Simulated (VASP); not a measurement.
# BaGaGeH: single point with LDA

BaGaGeH:

```
Ba Ga Ge H
1.0
     4.15701    0.00000    0.00000
    -2.07850    3.60007    0.00000
     0.00000    0.00000    5.53214
Ba Ga Ge H
1 1 1 1
Direct
  0.33333 0.66667 0.00000
  0.00000 0.00000 0.55060
  0.66667 0.33333 0.44630
  0.00000 0.00000 0.88300
```

This cell differs from its parent crystal: strain -0.050 along x and y, +0.050 along z.

```json
{
 "Program": "VASP 6.6.1",
 "Task": "single point",
 "Functional": "LDA",
 "Potentials or basis": "VASP PAW LDA potentials, release 64 (Ba_sv, Ga_d, Ge_d, H)",
 "Cutoff": "520 eV",
 "k mesh": "9 × 9 × 6",
 "Occupations": "gaussian, width 0.03 eV",
 "Spin": "no spin polarisation",
 "Dipole correction": "no",
 "Further INCAR settings": "ALGO = Normal; EDIFF = 1e-06; NBANDS = 27"
}
```

The pressure is -0.2 GPa. The largest force is 0.299 eV/Å and the band gap on the k mesh is 0.38 eV (least direct gap 0.54 eV).

Forces on the atoms (eV/Å):
```
Ba   0.000  0.000 -0.053
Ga   0.000  0.000  0.124
Ge   0.000  0.000  0.227
H    0.000  0.000 -0.299
```

Stress tensor (GPa, compression positive):
```
 2.26  0.00  0.00
 0.00  2.26  0.00
 0.00  0.00 -5.17
```

Levels at points of the mesh, in eV from the valence-band top:
| k point | band 17 | band 18 | band 19 | band 20 | band 21 | band 22 |
| --- | --- | --- | --- | --- | --- | --- |
| (0.00, 0.00, 0.00) | -1.95 | -0.42 | -0.42 | 0.83 | 3.09 | 3.09 |
| (0.00, 0.00, 0.50) | -0.74 | 0.00 | 0.00 | 0.54 | 1.75 | 1.75 |

Run time: 68 s on 1 thread of Intel(R) Xeon(R) Platinum 8488C (Sapphire Rapids) (shared host), peak memory 0.29 GiB.

Caveat: the cell differs from its parent crystal (strain -0.050 along x and y, +0.050 along z); spin-orbit coupling is left out, which moves the levels of the heavy elements; an odd mesh through Γ misses points on the zone boundary, where band edges can lie.
